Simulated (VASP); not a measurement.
Here is a VASP 6.6.1 calculation.

INCAR

```
PREC = Accurate ; ENCUT = 600
EDIFF = 1E-6 ; ISMEAR = -1
SIGMA = 0.2585199978643553 ; LREAL = F
LASPH = T ; NELM = 120
ALGO = Normal ; ISIF = 2
LWAVE = F ; LCHARG = F
GGA = PE ; NBANDS = 19
GGA_COMPAT = F
```

Contents of KPOINTS:

```
regular mesh
0
Gamma
  2 2 4
```

File POSCAR:

```
CaF2
1.0
    3.7495730000      0.0000000000      0.0000000000
    0.0000000000      3.7495730000      0.0000000000
    0.0000000000      0.0000000000      3.0228940000
Ca F
1 2
Direct
    0.0007344838     -0.0066477462      0.4748717869
   -0.0886725246      0.4997227209      0.2050061354
    0.4942010934     -0.0574346204      0.0146520916
```

Potentials or basis: VASP PAW PBE potentials, release 64 (Ca_sv, F).

Run with:

```sh
$ cat potpaw_PBE.64/Ca_sv/POTCAR potpaw_PBE.64/F/POTCAR > POTCAR
$ mpirun -np 1 vasp_std > vasp.out
```

(1) Estimate the pressure.

(2) What does it give for the band gap on the k mesh?

(3) Estimate the largest force.

Answers

(1) 8.4 GPa.

(2) 5.95 eV, indirect (least direct gap 6.53 eV).

(3) 1.457 eV/Å.

Caveat: the k points lie up to 0.84 Å⁻¹ apart; forces of over 1 eV/Å act on the atoms, so gaps and moduli don't describe the material at rest.

Timing: the PBE single point behind this (3 atoms in its input) took 14 s of wall time on one MPI rank of Intel Xeon 8259CL. The host was shared, so the time is rough.
